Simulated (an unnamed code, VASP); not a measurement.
# GaS in VASP and in the unnamed code

Contents of INCAR:

```
SYSTEM = GaS
  PREC = Accurate
  ENCUT = 450
  EDIFF = 1E-7
  ISMEAR = 0
  SIGMA = 0.05
  LREAL = .False.
  LASPH = .True.
  NELM = 120
  ALGO = Normal
  ISIF = 2
  LWAVE = .False.
  LCHARG = .False.
  LDIPOL = .True.
  IDIPOL = 3
  DIPOL = 0.5 0.5 0.500
  GGA = PE
  IVDW = 12
  IBRION = 2
  NSW = 60
  EDIFFG = -0.04
  GGA_COMPAT = .False.
  NELMIN = 4
  NELMDL = -8
```

Contents of KPOINTS:

```
Automatic mesh
0
Gamma
  9 9 1
  0 0 0
```

File POSCAR:

```
GaS
1.0
    3.5996333871      0.0000000029      0.0000000000
   -1.7998166960      3.1173739561      0.0000000000
    0.0000000000      0.0000000000     24.6222681423
S Ga
2 2
Direct
    0.0000000000      0.0000000000      0.4061364267
    0.3333333333      0.6666666667      0.5938635733
    0.6666666667      0.3333333333      0.4503315146
    0.6666666667      0.3333333333      0.5496675313
```

Input for the unnamed code:

```yaml
crystal:
  lattice:
    - [3.5996333871, 2.9e-09, 0.0]
    - [-1.799816696, 3.1173739561, 0.0]
    - [0.0, 0.0, 24.6222681423]
  atoms:
    - { symbol: S, position: [0.0, 0.0, 0.4061364267] }
    - { symbol: Ga, position: [0.6666666667, 0.3333333333, 0.4503315146] }
    - { symbol: Ga, position: [0.6666666667, 0.3333333333, 0.5496675313] }
    - { symbol: S, position: [0.3333333333, 0.6666666667, 0.5938635733] }
basis:
  ecutwfc: 420.0
  fft_grid_basis: typed
kpoints:
  mp_grid: { grid: [9, 9, 1] }
hamiltonian:
  xc: pbe
  dispersion: d3bj
  pseudopotentials: { kind: paw }
scf:
  occupations: { method: gaussian, width: 0.05 }
output:
  forces: true
  eigenvalues: true
efield:
  axis: 3
  dipole_correction: true
  ramp_width: 0.04
relax:
  adjacent_minimum: "off"
  f_tol: 0.04
  max_steps: 40
```

Alike in both runs: task relaxation of the atoms; functional PBE; dispersion D3(BJ); k mesh 9 × 9 × 1; occupations gaussian, width 0.05 eV; no spin polarisation.

|  | VASP | unnamed code |
| --- | --- | --- |
| version | VASP 6.6.1 | unnamed code |
| potentials or method | VASP PAW PBE potentials, release 64 (S, Ga_d), cutoff 450 eV | scalar-relativistic, plane waves, PAW |
| valence electrons in the cell | 38 | 38 |

|  | VASP | unnamed code | unnamed code less VASP |
| --- | --- | --- | --- |
| gap on the k mesh at the Fermi level, each at its own relaxed structure (eV) | 2.49 | 2.48 | -0.012 |

Noted on VASP's run: the relaxation stopped at its first step, so nothing moved.

Cost of the runs:

- unnamed code: 12 s of wall time on 1 thread of an Arm Neoverse V2, started by `dft run input.yaml --threads 1 --pin off --max-ram 2211MiB --backend cpu --events-out ev --progress --plain --runs-dir out`.

Each run was timed once on a host shared with other jobs, which can slow it. The unnamed code's time covers its whole relaxation, of 2 steps. The unnamed code was a development build. These times show the scale of the cost.
